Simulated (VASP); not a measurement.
Here is a VASP 6.6.1 calculation.

File INCAR:

```
ALGO = Normal
DIPOL = 0.5 0.5 0.511
EDIFF = 1E-6
ENCUT = 520
GGA_COMPAT = F
IDIPOL = 3
ISIF = 2
ISMEAR = 0
LASPH = T
LCHARG = T
LDIPOL = T
LELF = T
LREAL = F
LVACPOTAV = T
LVHAR = T
LWAVE = F
NBANDS = 34
NELM = 120
NELMDL = -8
PREC = Accurate
SIGMA = 0.1
```

The input KPOINTS:

```
k-points
0
Gamma
  7 7 1
```

File POSCAR:

```
Cd4N
1.0
    2.9788700000      0.0000000000      0.0000000000
   -1.4894400000      2.5797800000      0.0000000000
    0.0000000000      0.0000000000     27.4264750000
Cd N
4 1
Direct
    0.3333333333      0.6666666667      0.3135656332
    0.6666666667      0.3333333333      0.4159785390
    0.3333333333      0.6666666667      0.5183914448
    0.6666666667      0.3333333333      0.6208043505
    0.6666666667      0.3333333333      0.6864343668
```

Potentials or basis: VASP PAW LDA potentials, release 64 (Cd, N).

Run with:

```console
$ cat potpaw_LDA.64/Cd/POTCAR potpaw_LDA.64/N/POTCAR > POTCAR
$ mpirun -np 1 vasp_std > vasp.out
```

Estimate the largest force.

6.196 eV/Å.

Predict the band gap on the k mesh.

zero (an odd number of electrons rules out a gap without spin polarisation).

Forces in eV/Å, atoms in the order of the input:
```
Cd   0.000  0.000  0.255
Cd   0.000  0.000 -0.004
Cd   0.000  0.000  0.116
Cd   0.000  0.000 -6.196
N    0.000  0.000  5.830
```

Time and hardware: the LDA single point behind this (5 atoms in its input) took 2.8 min of wall time on one MPI rank of Intel Xeon 8481C. The host was shared with other jobs, which can slow a run.
